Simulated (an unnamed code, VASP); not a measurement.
One calculation of Sn, two programs

File POSCAR:

```
Sn
1.0
   -1.8662320419      1.8662320419      1.9514913738
    1.8662320419     -1.8662320419      1.9514913738
    1.8662320419      1.8662320419     -1.9514913738
Sn
1
Direct
    0.0000000000      0.0000000000      0.0000000000
```

The input INCAR.step1:

```
SYSTEM = Sn
ALGO     = Normal         ! electronic algorithm
EDIFF    = 1E-4           ! SCF threshold, eV
ENCUT    = 520            ! plane-wave cutoff, eV
GGA      = PE             ! functional
ISMEAR   = 0              ! smearing method
LASPH    = .True.         ! aspherical terms in the spheres
LCHARG   = .False.        ! write CHGCAR
LREAL    = .False.        ! projectors in reciprocal space
LWAVE    = .True.         ! write WAVECAR
NBANDS   = 13             ! bands
NELM     = 80             ! most SCF steps
PREC     = Accurate       ! precision mode
SIGMA    = 0.15           ! smearing width, eV
```

Contents of INCAR.step2:

```
SYSTEM = Sn
ALGO     = Normal         ! electronic algorithm
EDIFF    = 1E-6           ! SCF threshold, eV
ENCUT    = 520            ! plane-wave cutoff, eV
ISIF     = 2              ! what is computed and relaxed
ISMEAR   = 0              ! smearing method
ISTART   = 1            
LASPH    = .True.         ! aspherical terms in the spheres
LCHARG   = .True.         ! write CHGCAR
LELF     = .True.         ! ELF
LMIXTAU  = .True.       
LREAL    = .False.        ! projectors in reciprocal space
LVHAR    = .True.       
LWAVE    = .False.        ! write WAVECAR
METAGGA  = R2SCAN         ! meta-GGA
NBANDS   = 13             ! bands
NELM     = 80             ! most SCF steps
PREC     = Accurate       ! precision mode
SIGMA    = 0.15           ! smearing width, eV
```

Contents of KPOINTS:

```
k-points
0
Gamma
  18 18 18
  0 0 0
```

Input for the unnamed code:

```yaml
crystal:
  lattice:
    - [-1.8662320419, 1.8662320419, 1.9514913738]
    - [1.8662320419, -1.8662320419, 1.9514913738]
    - [1.8662320419, 1.8662320419, -1.9514913738]
  atoms:
    - { symbol: Sn, position: [0.0, 0.0, 0.0] }
basis:
  ecutwfc: 500
kpoints:
  mp_grid: { grid: [18, 18, 18] }
hamiltonian:
  xc: r2scan
scf:
  occupations: { method: gaussian, width: 0.15 }
output:
  forces: true
  stress: true
  eigenvalues: true
```

Change from the starting cell: strain -0.015 along x and y, +0.030 along z, atoms carried along.

Alike in both runs: task single point; functional r2SCAN; k mesh 18 × 18 × 18; occupations gaussian, width 0.15 eV; no spin polarisation.

|  | VASP | unnamed code |
| --- | --- | --- |
| version | VASP 6.6.1 | unnamed code |
| potentials or method | VASP PAW PBE potentials, release 64 (Sn_d) | scalar-relativistic, plane waves, PAW |
| plane-wave cutoff (eV) | 520 | 500 |
| valence electrons in the cell | 14 | 14 |

VASP gave:

```
gap on the k mesh at the Fermi level (eV)                     : none
pressure (GPa)                                                : -0.3
traceless stress, the component that is largest in VASP (GPa) : 0.55
```

Problem. Estimate the unnamed code's values.

Solution. gap on the k mesh at the Fermi level (eV): none; pressure (GPa): -0.4; traceless stress, the component that is largest in VASP (GPa): 0.55.

VASP's potentials were made for PBE, not for r2SCAN. A gap of «none» marks a metal or a gap that the smearing closes.

Time and hardware:

- unnamed code: 16 s of wall time on 1 thread of an AMD EPYC (Zen 3), started by `dft run input.yaml --threads 1 --pin off --max-ram 2560MiB --backend cpu --events-out ev --progress --plain --runs-dir out`.

Each run was timed once on a host shared with other jobs, which can slow it. A time includes anything else that the run computed. The unnamed code was a development build.
